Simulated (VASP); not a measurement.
## Te2Mo: single point with PBE+D3(BJ)

Te2Mo, a slab with vacuum:

```
Te Mo
1.0
     3.50388    0.00000    0.00000
    -1.75194    3.03445    0.00000
     0.00000    0.00000   24.76772
Te Mo
4 2
Direct
  0.33333 0.66667 0.18169
  0.33333 0.66667 0.32841
  0.33333 0.66667 0.52746
  0.33333 0.66667 0.67417
  0.66667 0.33333 0.25505
  0.00000 0.00000 0.60081
```

```yaml
Program: VASP 6.6.1
Task: single point
Functional: PBE
Dispersion: D3(BJ)
Potentials_or_basis: VASP PAW PBE potentials, release 64 (Te, Mo_sv)
Cutoff: 520 eV
k_mesh: 9 × 9 × 1
Occupations: gaussian, width 0.05 eV
Spin: no spin polarisation
Dipole_correction: yes
Further_INCAR_settings: ALGO = Normal; EDIFF = 1e-06; NBANDS = 35
```

- Largest force: 0.088 eV/Å
- Band gap on the k mesh: 1.19 eV
- Dispersion energy per atom: -0.428 eV

Forces in eV/Å, atoms in the order of the input:
```
Te   0.000  0.000 -0.008
Te   0.000  0.000  0.088
Te   0.000  0.000 -0.088
Te   0.000  0.000  0.008
Mo   0.000  0.000  0.013
Mo   0.000  0.000 -0.013
```

Levels at points of the mesh, in eV from the valence-band top:
```csv
k point,band 23,band 24,band 25,band 26,band 27,band 28,band 29,band 30
"(0.00, 0.00, 0.00)",-0.82,-0.82,-0.65,-0.48,3.20,3.20,3.21,3.21
```

It took 3.5 min on 1 thread of Intel(R) Xeon(R) Platinum 8259CL CPU @ 2.50GHz (Skylake/Cascade Lake) (shared host), peak memory 0.42 GiB.

Caveat: spin-orbit coupling is left out, which moves the levels of the heavy elements.
